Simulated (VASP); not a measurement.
Set up this calculation in VASP 6.6.1, as the native input.

- Task: single point
- Functional: PBEsol
- Potentials or basis: VASP PAW PBE potentials, release 64 (Ru_pv)
- Cutoff: 500 eV
- k mesh: 8 × 8 × 8
- Occupations: gaussian, width 0.1 eV
- Spin: no spin polarisation
- Dipole correction: no
- Further INCAR settings: ALGO = Normal; EDIFF = 1e-06; NBANDS = 13

The structure of Ru lies in POSCAR:

```
Ru
1.0
   -1.6996367497      1.6996367497      1.6996367497
    1.6996367497     -1.6996367497      1.6996367497
    1.6996367497      1.6996367497     -1.6996367497
Ru
1
Direct
    0.0000000000      0.0000000000      0.0000000000
```

This cell differs from its parent crystal: Zr replaced by Ru, lengths x 0.901, strained.

The input as run:

INCAR

```
  ALGO = Normal
  EDIFF = 1E-6
  ENCUT = 500
  GGA = PS
  GGA_COMPAT = False
  ISIF = 2
  ISMEAR = 0
  LASPH = True
  LCHARG = False
  LREAL = False
  LWAVE = False
  NBANDS = 13
  NELM = 120
  PREC = Accurate
  SIGMA = 0.1
```

KPOINTS

```
k-points
0
Gamma
  8 8 8
```

Potentials or basis: VASP PAW PBE potentials, release 64 (Ru_pv).

Launch:

```console
$ cat potpaw_PBE.64/Ru_pv/POTCAR > POTCAR
$ mpirun -np 1 vasp_std > vasp.out
```

It gave:

```
Pressure               : -46.2 GPa
Band gap on the k mesh : zero (band 7 reaches 8.16 eV, above the bottom of band 8 at 6.46 eV)
```

Caveat: the cell differs from its parent crystal (Zr replaced by Ru, lengths x 0.901, strained); the PAW data sets were made with another functional, which shifts forces and pressure a little.

Run time: 5.5 s on 1 thread of Intel(R) Xeon(R) Platinum 8488C (Sapphire Rapids) (shared host), peak memory 0.13 GiB.
